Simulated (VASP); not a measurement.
# InAs (F-43m) in VASP: single point with LDA

Aim: the single point of InAs with LDA.

All numbers are computed with VASP 6.6.1; they aren't measurements. Logs are shortened: lines on timing, memory, paths and dates and some standing lists are left out, and cuts for length are marked.

### Step 1. The cell of the first run

The structure is cubic, space group F-43m (No. 216). Conventional cell: a = 6.026 Å, b = 6.026 Å, c = 6.026 Å, α = 90.00°, β = 90.00°, γ = 90.00°. In (site symmetry -43m) has 4 As at 2.61 Å within 3.4 Å. As (site symmetry -43m) has 4 In at 2.61 Å within 3.4 Å.

### Step 2. Single point, LDA

POSCAR

```
InAs
1.0
    0.0000000000      3.0130178171      3.0130178171
    3.0130178171      0.0000000000      3.0130178171
    3.0130178171      3.0130178171      0.0000000000
In As
1 1
Direct
    0.0000000000      0.0000000000      0.0000000000
    0.2500000000      0.2500000000      0.2500000000
```

INCAR.step1

```
SYSTEM = InAs
PREC = Accurate
ENCUT = 400
EDIFF = 1E-6
ISMEAR = 0
SIGMA = 0.1
LREAL = .FALSE.
LASPH = .TRUE.
NELM = 120
ALGO = Normal
ISIF = 2
LWAVE = .FALSE.
LCHARG = .TRUE.
NBANDS = 16
GGA_COMPAT = .FALSE.
NEDOS = 2001
LORBIT = 11
```

KPOINTS.step1

```
Automatic mesh
0
G
  12 12 12
  0 0 0
```

INCAR.step2

```
SYSTEM = InAs
PREC = Accurate
ENCUT = 400
EDIFF = 1E-6
ISMEAR = -5
SIGMA = 0.1
LREAL = .FALSE.
LASPH = .TRUE.
NELM = 120
ALGO = Normal
ISIF = 2
LWAVE = .FALSE.
LCHARG = .FALSE.
LORBIT = 11
NEDOS = 1001
ICHARG = 11
GGA_COMPAT = .FALSE.
```

KPOINTS.step2

```
Automatic mesh
0
G
  18 18 18
  0 0 0
```

Potentials or basis: VASP PAW LDA potentials, release 64 (In_d, As).

Run with:

```sh
> cat potpaw_LDA.64/In_d/POTCAR potpaw_LDA.64/As/POTCAR > POTCAR
> cp INCAR.step1 INCAR
> cp KPOINTS.step1 KPOINTS
> mpirun -np 1 vasp_std > vasp.out
> cp INCAR.step2 INCAR
> cp KPOINTS.step2 KPOINTS
> mpirun -np 1 vasp_std > vasp.out
```

OUTCAR:

```text
SYSTEM = InAs
   PREC = Accurate
   ENCUT = 400
   EDIFF = 1E-6
   ISMEAR = -5
   LREAL = .FALSE.
   LASPH = .TRUE.
   NELM = 120
   ISIF = 2
   LORBIT = 11
   ICHARG = 11

 ion  position               nearest neighbor table
   1  0.000  0.000  0.000-   2 2.61   2 2.61   2 2.61   2 2.61
   2  0.250  0.250  0.250-   1 2.61   1 2.61   1 2.61   1 2.61

  LATTYP: Found a face centered cubic cell.
 ALAT       =     6.0260356342

  Lattice vectors:

 A1 = (   0.0000000000,   3.0130178171,   3.0130178171)
 A2 = (   3.0130178171,   0.0000000000,   3.0130178171)
 A3 = (   3.0130178171,   3.0130178171,   0.0000000000)

Analysis of symmetry for initial positions (statically):
=====================================================================
 Subroutine PRICEL returns:
 Original cell was already a primitive cell.

 Routine SETGRP: Setting up the symmetry group for a
 face centered cubic supercell.

 Subroutine GETGRP returns: Found 24 space group operations
 (whereof 24 operations were pure point group operations)
 out of a pool of 48 trial point group operations.

The static configuration has the point symmetry T_d .

Analysis of symmetry for dynamics (positions and initial velocities):
=====================================================================
 Subroutine PRICEL returns:
 Original cell was already a primitive cell.

 Routine SETGRP: Setting up the symmetry group for a
 face centered cubic supercell.

 Subroutine GETGRP returns: Found 24 space group operations
 (whereof 24 operations were pure point group operations)
 out of a pool of 48 trial point group operations.

The dynamic configuration has the point symmetry T_d .

 Subroutine INISYM returns: Found 24 space group operations
 (whereof 24 operations are pure point group operations),
 and found     1 'primitive' translations

----------------------------------------------------------------------------------------

                                     Primitive cell

  volume of cell :      54.7060

  direct lattice vectors                    reciprocal lattice vectors
     0.000000000  3.013017817  3.013017817    -0.165946579  0.165946579  0.165946579
     3.013017817  0.000000000  3.013017817     0.165946579 -0.165946579  0.165946579
     3.013017817  3.013017817  0.000000000     0.165946579  0.165946579 -0.165946579

  length of vectors
     4.261050661  4.261050661  4.261050661     0.287427907  0.287427907  0.287427907

  position of ions in fractional coordinates (direct lattice)
     0.000000000  0.000000000  0.000000000
     0.250000000  0.250000000  0.250000000

  ion indices of the primitive-cell ions
   primitive index   ion index
                 1           1
                 2           2

----------------------------------------------------------------------------------------

 KPOINTS: Automatic mesh

Automatic generation of k-mesh.
 Grid dimensions read from file:
 generate k-points for:   18   18   18

 Generating k-lattice:

  Cartesian coordinates                     Fractional coordinates (reciprocal lattice)
    -0.009219254  0.009219254  0.009219254     0.055555556  0.000000000  0.000000000
     0.009219254 -0.009219254  0.009219254     0.000000000  0.055555556  0.000000000
     0.009219254  0.009219254 -0.009219254     0.000000000  0.000000000  0.055555556

  Length of vectors
     0.015968217  0.015968217  0.015968217

  Shift w.r.t. Gamma in fractional coordinates (k-lattice)
     0.000000000  0.000000000  0.000000000

 TETIRR: Found    806 inequivalent tetrahedra from    34992

 Subroutine IBZKPT returns following result:
 ===========================================

 Found    195 irreducible k-points:

 Following reciprocal coordinates:
            Coordinates               Weight
  0.000000  0.000000  0.000000      1.000000
  0.055556  0.000000  0.000000      8.000000
  0.111111  0.000000  0.000000      8.000000
  0.166667  0.000000  0.000000      8.000000
  0.222222  0.000000  0.000000      8.000000
  0.277778  0.000000  0.000000      8.000000
[... 16 lines left out ...]
 -0.277778  0.055556  0.000000     24.000000
 -0.222222  0.055556  0.000000     24.000000
 [... further k-points ...]
   k-points           NKPTS =    195   k-points in BZ     NKDIM =    195   number of bands    NBANDS=     13
   number of dos      NEDOS =   1001   number of ions     NIONS =      2
   total plane-waves  NPLWV =  21952
   dimension x,y,z NGX =    28 NGY =   28 NGZ =   28
   dimension x,y,z NGXF=    56 NGYF=   56 NGZF=   56
   ions per type =               1   1
   NGX,Y,Z   is equivalent  to a cutoff of  10.92, 10.92, 10.92 a.u.
   NGXF,Y,Z  is equivalent  to a cutoff of  21.85, 21.85, 21.85 a.u.
 SYSTEM =  InAs
   PREC   = accura    normal or accurate (medium, high low for compatibility)
   ISTART =      0    job   : 0-new  1-cont  2-samecut
   ICHARG =     11    charge: 1-file 2-atom 10-const
   ISPIN  =      1    spin polarized calculation?
   LNONCOLLINEAR =      F non collinear calculations
   LSORBIT =      F    spin-orbit coupling
   LASPH  =      T    aspherical Exc in radial PAW
   ENCUT  =  400.0 eV  29.40 Ry    5.42 a.u.   6.95  6.95  6.95*2*pi/ulx,y,z
   NELM   =    120;   NELMIN=  2; NELMDL=  0     # of ELM steps
   EDIFF  = 0.1E-05   stopping-criterion for ELM
   LREAL  =      F    real-space projection
   EDIFFG = 0.1E-04   stopping-criterion for IOM
   NSW    =      0    number of steps for IOM
   IBRION =     -1    ionic relax: 0-MD 1-quasi-New 2-CG
   NFREE  =      0    steps in history (QN), initial steepest desc. (CG)
   ISIF   =      2    stress and relaxation
   ISYM   =      2    0-nonsym 1-usesym 2-fastsym
   POTIM  = 0.5000    time-step for ionic-motion
   TEBEG  =    0.0;   TEEND  =   0.0 temperature during run
   PSTRESS=    0.0 pullay stress
   NELECT =      18.0000    total number of electrons
   NUPDOWN=      -1.0000    fix difference up-down
   EMIN   =  10.00;   EMAX   =-10.00  energy-range for DOS
   EFERMI =   0.00;   METHOD = LEGACY
   ISMEAR =    -5;   SIGMA  =   0.10  broadening in eV -4-tet -1-fermi 0-gaus
   EFERMI_NEDOS =   21; number of points for ismear=-14 and -15
   IALGO  =     38    algorithm
   IMIX   =      4    mixing-type and parameters
     AMIX     =   0.40;   BMIX     =  1.00
     AMIX_MAG =   1.60;   BMIX_MAG =  1.00
  volume/ion in A,a.u.               =      27.35       184.59
  Fermi-wavevector in a.u.,A,eV,Ry     =   1.130197  2.135762 17.379323  1.277344
  Thomas-Fermi vector in A             =   2.266892
   LORBIT       =     11    0 simple, 1 ext, 2 COOP (PROOUT), +10 PAW based schemes
   GGA     = CA    functional components
   LHFCALC =     F    Hartree Fock is set to
   AEXX    =    0.0000 exact exchange contribution
   IVDW    =     0    specifies the selected vdW correction
   LEPSILON=     F    determine dielectric tensor
   LRPA    =     F    only Hartree local field effects (RPA)
 non-spin polarized calculation
 Fermi weights with tetrahedron method with Bloechl corrections
  energy-cutoff  :      400.00
  volume of cell :       54.71
 maximum number of plane-waves:      1018

 number of electron      18.0000015 magnetization

 Free energy of the ion-electron system (eV)
  ---------------------------------------------------
  ext. energy  EPLUGINS =         0.00000000
  ---------------------------------------------------
  free energy    TOTEN  =        -9.03116546 eV

  energy without entropy =       -9.03116546  energy(sigma->0) =       -9.03116546

 E-fermi :   4.4452     XC(G=0):  -9.4570

 val. band max:        4.4438425244   @ k =   0.0000   0.0000   0.0000
 cond. band min:       4.4438429416   @ k =   0.0000   0.0000   0.0000
 fundamental gap:      0.0000004173
 Fermi energy:         4.4451999224

 k-point     1 :       0.0000    0.0000    0.0000
  band No.  band energies     occupation
      1      -9.9345      2.00000
      2      -9.9345      2.00000
      3      -9.9345      2.00000
      4      -9.7990      2.00000
      5      -9.7990      2.00000
      6      -7.5378      2.00000
      7       4.1033      2.00000
      8       4.4438      2.00000
      9       4.4438      2.00000
     10       4.4438      0.00001
     11       8.2730      0.00000
     12       8.2730      0.00000
     13       8.2730      0.00000

 k-point     2 :       0.0556    0.0000    0.0000
  band No.  band energies     occupation
      1      -9.9391      2.00000
      2      -9.9331      2.00000
      3      -9.9331      2.00000
      4      -9.7991      2.00000
      5      -9.7991      2.00000
      6      -7.5044      2.00000
      7       3.4950      2.00000
      8       4.4003      2.00000
      9       4.4003      2.00000
     10       4.9382     -0.00000
     11       8.2744      0.00000
     12       8.3367      0.00000
     13       8.3367      0.00000

 k-point     3 :       0.1111    0.0000    0.0000
  band No.  band energies     occupation
      1      -9.9522      2.00000
      2      -9.9295      2.00000
      3      -9.9295      2.00000
      4      -9.7992      2.00000
      5      -9.7992      2.00000
      6      -7.4061      2.00000
      7       2.6886      2.00000
      8       4.2825      2.00000
      9       4.2825      2.00000
     10       5.3825      0.00000
     11       8.3643      0.00000
     12       8.5062      0.00000
     13       8.5062      0.00000
[... 305 lines left out ...]
 k-point    23 :      -0.2778    0.0556    0.0000
  band No.  band energies     occupation
      1     -10.0268      2.00000
      2      -9.9102      2.00000
      3      -9.9077      2.00000
      4      -9.7994      2.00000
      5      -9.7945      2.00000
      6      -6.6781      2.00000
      7       0.0388      2.00000
      8       3.3427      2.00000
      9       3.8109      2.00000
     10       5.7575      0.00000
     11       9.0053      0.00000
     12       9.0959      0.00000
     13      10.0208      0.00000

 k-point    24 :      -0.2222    0.0556    0.0000
  band No.  band energies     occupation
      1     -10.0050      2.00000
      2      -9.9162      2.00000
      3      -9.9129      2.00000
      4      -9.8007      2.00000
      5      -9.7960      2.00000
      6      -6.9327      2.00000
      7       0.7620      2.00000
      8       3.5063      2.00000
      9       3.9898      2.00000
     10       5.8317      0.00000
     11       8.8744      0.00000
     12       8.9033      0.00000
     13       9.5399      0.00000

 [... further k-points ...]
[... 5 lines left out ...]
  --------------------------------------------------------------------------------------
  -------------------------------------------------------------------------------------
  Total        0.0503522      0.0503522      0.0503522      0.0000000      0.0000000     -0.0000000
  in kB        1.4746670      1.4746670      1.4746670      0.0000000      0.0000000     -0.0000000
  external PRESSURE =       1.4746670 kB  Pullay stress =       0.0000000 kB

 VOLUME and BASIS-vectors are now :
 -----------------------------------------------------------------------------
  energy-cutoff  :      400.00
  volume of cell :       54.71
      direct lattice vectors                 reciprocal lattice vectors
     0.000000000  3.013017817  3.013017817    -0.165946579  0.165946579  0.165946579
     3.013017817  0.000000000  3.013017817     0.165946579 -0.165946579  0.165946579
     3.013017817  3.013017817  0.000000000     0.165946579  0.165946579 -0.165946579

 POSITION                                       TOTAL-FORCE (eV/Angst)
 -----------------------------------------------------------------------------------
      0.00000      0.00000      0.00000         0.000000      0.000000     -0.000000
      1.50651      1.50651      1.50651        -0.000000     -0.000000      0.000000
 -----------------------------------------------------------------------------------
    total drift:                               -0.000000     -0.000000     -0.000000

  FREE ENERGIE OF THE ION-ELECTRON SYSTEM (eV)
  ---------------------------------------------------
  free  energy   TOTEN  =        -9.0311654587 eV

  energy  without entropy=       -9.0311654587  energy(sigma->0) =       -9.03116546

 total charge

# of ion       s       p       d       tot
------------------------------------------
    1        0.865   0.754   9.886  11.505
    2        1.229   1.571   0.023   2.822
--------------------------------------------------
tot          2.093   2.325   9.909  14.327
```

Run time: 75 s. Hardware: 1 thread of Intel Xeon 8481C, shared host; peak memory 0.22 GiB.

What came out:

```yaml
Valence_electrons_inside_the_program's_atomic_spheres: In 11.51; As 2.82
```

Caveat: spin-orbit coupling is left out, which moves the levels of the heavy elements.
